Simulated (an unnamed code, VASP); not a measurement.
## CaF2: VASP beside the unnamed code

```xyz
3
Lattice="0.0000 2.7313 2.7313 2.7313 0.0000 2.7313 2.7313 2.7313 0.0000" Properties=species:S:1:pos:R:3 pbc="T T T"
Ca    0.0000    0.0000    0.0000
F     1.3656    1.3656    1.5156
F     4.0969    4.0969    4.0969
```

Change from the starting cell: one atom moved.

Alike in both runs: task single point; functional PBE; k mesh 8 × 8 × 8; occupations gaussian, width 0.02 eV; no spin polarisation.

|  | VASP | unnamed code |
| --- | --- | --- |
| version | VASP 6.6.1 | unnamed code |
| potentials or method | VASP PAW PBE potentials, release 64 (Ca_sv, F), cutoff 520 eV | scalar-relativistic, plane waves, PAW |
| valence electrons in the cell | 24 | 24 |

|  | VASP | unnamed code | unnamed code less VASP |
| --- | --- | --- | --- |
| gap on the k mesh at the Fermi level (eV) | 7.21 | 7.23 | +0.023 |
| least direct gap on the mesh (eV) | 7.46 | 7.48 | +0.022 |
| pressure (GPa) | 3.1 | 2.8 | -0.30 |
| traceless stress, the component that is largest in VASP (GPa) | -1.69 | -1.54 | +0.142 |
| rms of the force components (eV/Å) | 0.297 | 0.289 | -0.0080 |

Atom by atom the forces differ by 0.009 eV/Å (rms over components).

Time and hardware:

- unnamed code: 9.7 s of wall time on 1 thread (processor not recorded), started by `dft run input.yaml --threads 1 --pin off --max-ram 1331MiB --backend cpu --events-out ev --progress --plain --runs-dir out`.

Each run was timed once on a shared host, so it is rough. A time includes anything else that the run computed. The unnamed code was a development build. These times show the scale of the cost.
